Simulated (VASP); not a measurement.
# V (Im-3m) in VASP: a series of runs

Runs on V. Level: r2SCAN. Tasks: relaxation of cell and atoms, single point.

Program: VASP 6.6.1. These are calculated values, not measurements. Logs are shortened: lines on timing, memory, paths and dates and some standing lists are left out, and cuts for length are marked.

## (1) The cell of the first run

It takes space group Im-3m (No. 229, cubic). Conventional cell: a = 3.150 Å, b = 3.150 Å, c = 3.150 Å, α = 90.00°, β = 90.00°, γ = 90.00°. V (site symmetry m-3m) has 14 V at 2.73 to 3.15 Å within 3.6 Å.

## (2) Relaxation of cell and atoms, r2SCAN, collinear spin, ferromagnetic start

POSCAR reads:

```
V
1.0
   -1.5748944904      1.5748944904      1.5748944904
    1.5748944904     -1.5748944904      1.5748944904
    1.5748944904      1.5748944904     -1.5748944904
V
1
Direct
    0.0000000000      0.0000000000      0.0000000000
```

INCAR.step1 reads:

```
SYSTEM = V
PREC = Accurate
ENCUT = 600
ISMEAR = 0
SIGMA = 0.1
LREAL = .False.
LASPH = .True.
NELM = 150
ISPIN = 2
MAGMOM = 0.58
LMAXMIX = 4
GGA = PE
ALGO = Normal
EDIFF = 1E-4
LWAVE = .True.
LCHARG = .False.
```

INCAR.step2 reads:

```
SYSTEM = V
PREC = Accurate
ENCUT = 600
EDIFF = 1E-6
ISMEAR = 0
SIGMA = 0.1
LREAL = .False.
LASPH = .True.
NELM = 150
ALGO = Normal
ISIF = 3
LWAVE = .False.
LCHARG = .False.
ISPIN = 2
MAGMOM = 0.58
LORBIT = 11
LMAXMIX = 4
METAGGA = R2SCAN
LMIXTAU = .True.
IBRION = 2
NSW = 80
EDIFFG = -0.05
ISTART = 1
```

KPOINTS reads:

```
Automatic mesh
0
Gamma
  8 8 8
  0 0 0
```

Potentials or basis: VASP PAW PBE potentials, release 64 (V_sv).

The run is started by

```
$ cat potpaw_PBE.64/V_sv/POTCAR > POTCAR
$ cp INCAR.step1 INCAR
$ mpirun -np 1 vasp_std > vasp.out
$ cp INCAR.step2 INCAR
$ mpirun -np 1 vasp_std > vasp.out
```

OUTCAR:

```text
SYSTEM = V
   PREC = Accurate
   ENCUT = 600
   EDIFF = 1E-6
   ISMEAR = 0
   LREAL = .False.
   LASPH = .True.
   NELM = 150
   ISIF = 3
   ISPIN = 2
   LORBIT = 11
   METAGGA = R2SCAN
   IBRION = 2
   NSW = 80
   EDIFFG = -0.05
   ISTART = 1

 ion  position               nearest neighbor table
   1  0.000  0.000  0.000-

  LATTYP: Found a body centered cubic cell.
 ALAT       =     3.1497889808

  Lattice vectors:

 A1 = (  -1.5748944904,   1.5748944904,   1.5748944904)
 A2 = (   1.5748944904,  -1.5748944904,   1.5748944904)
 A3 = (   1.5748944904,   1.5748944904,  -1.5748944904)

Analysis of symmetry for initial positions (statically):
=====================================================================
 Subroutine PRICEL returns:
 Original cell was already a primitive cell.

 Routine SETGRP: Setting up the symmetry group for a
 body centered cubic supercell.

 Subroutine GETGRP returns: Found 48 space group operations
 (whereof 48 operations were pure point group operations)
 out of a pool of 48 trial point group operations.

The static configuration has the point symmetry O_h .

Analysis of symmetry for dynamics (positions and initial velocities):
=====================================================================
 Subroutine PRICEL returns:
 Original cell was already a primitive cell.

 Routine SETGRP: Setting up the symmetry group for a
 body centered cubic supercell.

 Subroutine GETGRP returns: Found 48 space group operations
 (whereof 48 operations were pure point group operations)
 out of a pool of 48 trial point group operations.

The dynamic configuration has the point symmetry O_h .

Analysis of structural, dynamic, and magnetic symmetry:
=====================================================================
 Subroutine PRICEL returns:
 Original cell was already a primitive cell.

 Routine SETGRP: Setting up the symmetry group for a
 body centered cubic supercell.

 Subroutine GETGRP returns: Found 48 space group operations
 (whereof 48 operations were pure point group operations)
 out of a pool of 48 trial point group operations.

The overall configuration has the point symmetry O_h .

 Subroutine INISYM returns: Found 48 space group operations
 (whereof 48 operations are pure point group operations),
 and found     1 'primitive' translations

----------------------------------------------------------------------------------------
[... 108 lines left out ...]
   IALGO  =     38    algorithm
   IMIX   =      4    mixing-type and parameters
     AMIX     =   0.40;   BMIX     =  1.00
     AMIX_MAG =   1.60;   BMIX_MAG =  1.00
  volume/ion in A,a.u.               =      15.62       105.44
  Fermi-wavevector in a.u.,A,eV,Ry     =   1.539753  2.909712 32.257241  2.370840
  Thomas-Fermi vector in A             =   2.645937
   LORBIT       =     11    0 simple, 1 ext, 2 COOP (PROOUT), +10 PAW based schemes
   METAGGA = R2SCAN    functional components
   LHFCALC =     F    Hartree Fock is set to
   AEXX    =    0.0000 exact exchange contribution
   IVDW    =     0    specifies the selected vdW correction
   LEPSILON=     F    determine dielectric tensor
   LRPA    =     F    only Hartree local field effects (RPA)
 conjugate gradient relaxation of ions
 spin polarized calculation
 Gauss-broadening in eV      SIGMA  =   0.10
  energy-cutoff  :      600.00
  volume of cell :       15.62
 maximum number of plane-waves:       535
 NGX is ok and might be reduce to    24
   NGX = 11   NGY = 11   NGZ = 11

--------------------------------------- Ionic step        1  -------------------------------------------

 number of electron      13.0000002 magnetization      -0.6699452

 number of electron      13.0000002 magnetization       0.6441713

 Free energy of the ion-electron system (eV)
  ---------------------------------------------------
  ext. energy  EPLUGINS =         0.00000000
  ---------------------------------------------------
  free energy    TOTEN  =       -13.96061938 eV

  energy without entropy =      -13.95497200  energy(sigma->0) =      -13.95779569

------------------------ aborting loop because EDIFF is reached ----------------------------------------

  FORCE on cell =-STRESS in cart. coord.  units (eV):
  Direction    XX          YY          ZZ          XY          YZ          ZX
  --------------------------------------------------------------------------------------
  -------------------------------------------------------------------------------------
  Total       -2.0548587     -2.0548587     -2.0548587     -0.0000000     -0.0000000      0.0000000
  in kB     -210.7066164   -210.7066164   -210.7066164     -0.0000000     -0.0000000      0.0000000
  external PRESSURE =    -210.7066164 kB  Pullay stress =       0.0000000 kB
[... 24 lines left out ...]
 number of electron      12.9999998 magnetization       0.0000301

 number of electron      12.9999998 magnetization      -0.0000076

 E-fermi :  11.8514     XC(G=0): -15.0952

 val. band max:       11.8474755227   @ k =  -0.2500   0.2500   0.1250
 cond. band min:      11.8514782137   @ k =   0.2500   0.0000   0.0000
 fundamental gap:      0.0040026911
 Fermi energy:        11.8513914562

 spin component 1

 k-point     1 :       0.0000    0.0000    0.0000
  band No.  band energies     occupation
      1     -54.2472      1.00000
      2     -26.0413      1.00000
      3     -26.0413      1.00000
      4     -26.0413      1.00000
      5       4.5489      1.00000
      6      12.3995      0.00000
      7      12.3995      0.00000
      8      12.3995      0.00000
      9      15.0395      0.00000
     10      15.0395      0.00000
[... 684 lines left out ...]
--------------------------------------- Ionic step        4  -------------------------------------------

 number of electron      12.9999997 magnetization      -0.0005559

 Free energy of the ion-electron system (eV)
  ---------------------------------------------------
  ext. energy  EPLUGINS =         0.00000000
  ---------------------------------------------------
  free energy    TOTEN  =       -14.14297780 eV

  energy without entropy =      -14.13211552  energy(sigma->0) =      -14.13754666

 E-fermi :   9.9206     XC(G=0): -14.1706

 val. band max:        9.9047491210   @ k =   0.2500   0.0000   0.0000
 cond. band min:       9.9235046084   @ k =   0.3750   0.1250   0.1250
 fundamental gap:      0.0187554874
 Fermi energy:         9.9205513811

 spin component 1

 k-point     1 :       0.0000    0.0000    0.0000
  band No.  band energies     occupation
      1     -56.3541      1.00000
      2     -28.4771      1.00000
      3     -28.4771      1.00000
      4     -28.4771      1.00000
      5       2.7944      1.00000
      6      10.4097      0.00000
      7      10.4097      0.00000
      8      10.4097      0.00000
      9      12.6473      0.00000
     10      12.6473      0.00000
[... 643 lines left out ...]
  FREE ENERGIE OF THE ION-ELECTRON SYSTEM (eV)
  ---------------------------------------------------
  free  energy   TOTEN  =       -14.1429778008 eV

  energy  without entropy=      -14.1321155230  energy(sigma->0) =      -14.13754666

 reached required accuracy - stopping structural energy minimisation

 total charge

# of ion       s       p       d       tot
------------------------------------------
    1        2.344   6.233   3.087  11.663

 magnetization (x)

# of ion       s       p       d       tot
------------------------------------------
    1       -0.000  -0.000  -0.000  -0.001
```

OUTCAR.step1:

```text
SYSTEM = V
   PREC = Accurate
   ENCUT = 600
   ISMEAR = 0
   LREAL = .False.
   LASPH = .True.
[... 862 lines left out ...]
 POSITION                                       TOTAL-FORCE (eV/Angst)
 -----------------------------------------------------------------------------------
      0.00000      0.00000      0.00000         0.000000      0.000000     -0.000000
 -----------------------------------------------------------------------------------
    total drift:                                0.000000      0.000000      0.000000

  FREE ENERGIE OF THE ION-ELECTRON SYSTEM (eV)
  ---------------------------------------------------
  free  energy   TOTEN  =        -8.8460430024 eV

  energy  without entropy=       -8.8345065523  energy(sigma->0) =       -8.84027478
```

Run time: 7 min. Hardware: 1 thread of Intel Xeon 8259CL, shared host; peak memory 0.17 GiB.

What came out:

```
Free energy                                           : -14.1430 eV
Relaxed volume                                        : 13.23 Å³/atom
Relaxed cell                                          : a = 2.580 Å, b = 2.580 Å, c = 2.580 Å, α = 109.47°, β = 109.47°, γ = 109.47°
Space group after relaxing (to 0.1 Å)                 : Im-3m (No. 229)
Energy gained by relaxing                             : 182.4 meV/atom
Ionic steps                                           : 4
Pressure after relaxing                               : -0.2 GPa
Net moment                                            : 0.00 μB per cell
Valence electrons inside the program's atomic spheres : V 11.66
```

The path:
```tsv
step	energy change (eV)	largest force (eV/Å)	pressure (GPa)	volume (Å³)
1	0.0000	0.0000	-21.07	15.62
2	0.0016	0.0000	37.59	11.42
3	-0.1821	0.0000	-0.99	13.29
4	-0.1824	0.0000	-0.18	13.23
```

Final structure:
```xyz
1
Lattice="-1.4898 1.4898 1.4898 1.4898 -1.4898 1.4898 1.4898 1.4898 -1.4898" Properties=species:S:1:pos:R:3 pbc="T T T"
V     0.0000    0.0000    0.0000
```

Levels at points of the mesh, in eV from the Fermi level:
Spin up:
| k point | band 2 | band 3 | band 4 | band 5 | band 6 | band 7 | band 8 | band 9 | band 10 |
| --- | --- | --- | --- | --- | --- | --- | --- | --- | --- |
| (0.00, 0.00, 0.00) | -38.40 | -38.40 | -38.40 | -7.13 | 0.49 | 0.49 | 0.49 | 2.73 | 2.73 |
| (0.50, 0.00, 0.00) | -39.39 | -38.70 | -38.41 | -3.42 | -1.19 | 1.56 | 2.70 | 3.12 | 4.40 |
| (0.50, 0.50, 0.50) | -39.07 | -39.07 | -39.07 | -3.21 | -3.21 | 3.99 | 3.99 | 3.99 | 10.79 |
Spin down:
| k point | band 2 | band 3 | band 4 | band 5 | band 6 | band 7 | band 8 | band 9 | band 10 |
| --- | --- | --- | --- | --- | --- | --- | --- | --- | --- |
| (0.00, 0.00, 0.00) | -38.40 | -38.40 | -38.40 | -7.13 | 0.49 | 0.49 | 0.49 | 2.73 | 2.73 |
| (0.50, 0.00, 0.00) | -39.39 | -38.70 | -38.41 | -3.42 | -1.19 | 1.56 | 2.70 | 3.12 | 4.40 |
| (0.50, 0.50, 0.50) | -39.07 | -39.07 | -39.07 | -3.21 | -3.21 | 3.99 | 3.99 | 3.99 | 10.79 |

Caveat: the volume moved by over 15 % at a fixed basis, so the end points are rough; the moments typed at the start vanished in this run; the PAW data sets were made with another functional, which shifts forces and pressure a little.

## (3) Single point, r2SCAN, collinear spin, ferromagnetic start

This run uses another cell than the first one, of 13.27 Å³/atom.

POSCAR reads:

```
V
1.0
   -1.4912456674      1.4912456674      1.4912456674
    1.4912456674     -1.4912456674      1.4912456674
    1.4912456674      1.4912456674     -1.4912456674
V
1
Direct
    0.0000000000      0.0000000000      0.0000000000
```

INCAR.step1 reads:

```
SYSTEM = V
  PREC = Accurate
  ENCUT = 520
  ISMEAR = 0
  SIGMA = 0.1
  LREAL = .False.
  LASPH = .True.
  NELM = 150
  ISPIN = 2
  MAGMOM = 0.24
  LMAXMIX = 4
  NBANDS = 16
  GGA = PE
  ALGO = Normal
  EDIFF = 1E-4
  LWAVE = .True.
  LCHARG = .False.
```

INCAR.step2 reads:

```
SYSTEM = V
  PREC = Accurate
  ENCUT = 520
  EDIFF = 1E-6
  ISMEAR = 0
  SIGMA = 0.1
  LREAL = .False.
  LASPH = .True.
  NELM = 150
  ALGO = Normal
  ISIF = 2
  LWAVE = .False.
  LCHARG = .False.
  ISPIN = 2
  MAGMOM = 0.24
  LORBIT = 11
  LMAXMIX = 4
  METAGGA = R2SCAN
  LMIXTAU = .True.
  NBANDS = 16
  ISTART = 1
```

KPOINTS reads:

```
regular mesh
0
Gamma
  20 20 20
  0 0 0
```

Potentials or basis: VASP PAW PBE potentials, release 64 (V_sv).

The run is started by

```
$ cat potpaw_PBE.64/V_sv/POTCAR > POTCAR
$ cp INCAR.step1 INCAR
$ mpirun -np 1 vasp_std > vasp.out
$ cp INCAR.step2 INCAR
$ mpirun -np 1 vasp_std > vasp.out
```

Run time: 10 min. Hardware: 1 thread of Intel Xeon 8259CL, shared host; peak memory 0.2 GiB.

Results (log left out):

```
Free energy                                           : -14.1335 eV
Pressure                                              : 0.7 GPa
Net moment                                            : 0.00 μB per cell
Valence electrons inside the program's atomic spheres : V 11.65
```

Levels at points of the mesh, in eV from the Fermi level:
Spin up:
```tsv
k point	band 4	band 5	band 6	band 7	band 8	band 9	band 10	band 11
(0.00, 0.00, 0.00)	-38.42	-7.09	0.49	0.49	0.49	2.71	2.71	21.36
(0.50, 0.00, 0.00)	-38.43	-3.39	-1.18	1.57	2.69	3.10	4.37	10.80
(0.50, 0.50, 0.50)	-39.09	-3.18	-3.18	3.96	3.96	3.96	10.79	10.79
```
Spin down:
```tsv
k point	band 5	band 6	band 7	band 8	band 9	band 10
(0.00, 0.00, 0.00)	-7.09	0.49	0.49	0.49	2.71	2.71
(0.50, 0.00, 0.00)	-3.39	-1.18	1.57	2.69	3.10	4.37
(0.50, 0.50, 0.50)	-3.18	-3.18	3.96	3.96	3.96	10.79
```

Caveat: the PAW data sets were made with another functional, which shifts forces and pressure a little.
